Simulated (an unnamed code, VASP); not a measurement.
# MgZnO4: VASP beside the unnamed code

```
Mg Zn O
1.0
     3.25156    0.00000    0.00000
     0.00000    3.25156    0.00000
     0.00000    0.00000    5.48573
Mg Zn O
1 1 4
Direct
  0.00000 0.00000 0.00000
  0.50000 0.50000 0.50000
  0.00000 0.00000 0.60133
  0.50000 0.50000 0.10247
  0.50000 0.50000 0.89753
  0.00000 0.00000 0.39867
```

Change from the starting cell: species swapped into the PrDyC4 type (P4/mmm, No. 123).

Alike in both runs: task single point; functional PBE; k mesh 6 × 6 × 4; occupations gaussian, width 0.1 eV; collinear spin.

|  | VASP | unnamed code |
| --- | --- | --- |
| version | VASP 6.6.1 | unnamed code |
| potentials or method | VASP PAW PBE potentials, release 64 (Mg, Zn, O) | scalar-relativistic, plane waves, PAW |
| plane-wave cutoff (eV) | 520 | 420 |
| valence electrons in the cell | 38 | 46 |

|  | VASP | unnamed code | unnamed code less VASP |
| --- | --- | --- | --- |
| gap on the k mesh at the Fermi level (eV) | none | none | - |
| rms of the force components (eV/Å) | 14.104 | 12.645 | -1.4594 |
| net moment per atom (μB) | 0.00 | 0.00 | -0.001 |

Atom by atom the forces differ by 1.460 eV/Å (rms over components). A gap of «none» marks a metal or a gap that the smearing closes. The functional is the same, so the differences come from potentials, cutoffs and numerics. VASP's potentials hold 38 valence electrons a cell and the unnamed code's 46, so a difference there can come from the potentials and not from the codes. The unnamed code's warnings: seeded moment not kept.

Noted on VASP's run: the standard files for N, O and F lose accuracy on very short bonds.

Run times:

|  | VASP | unnamed code |
| --- | --- | --- |
| wall time | not given | 13 s |
| run on | 1 core | 1 thread |
| processor | Intel Xeon 6975P-C (Granite Rapids) | Intel Xeon Platinum 8488C (Sapphire Rapids) |
| launch command | `mpirun -np 1 vasp_std > vasp.out` | `dft run input.yaml --threads 1 --pin off --max-ram 2560MiB --backend cpu --events-out ev --progress --plain --runs-dir out` |

Each run was timed once on a shared host, so it is rough. A run may also have computed things that aren't shown. The unnamed code was a development build. These times show the scale of the cost.
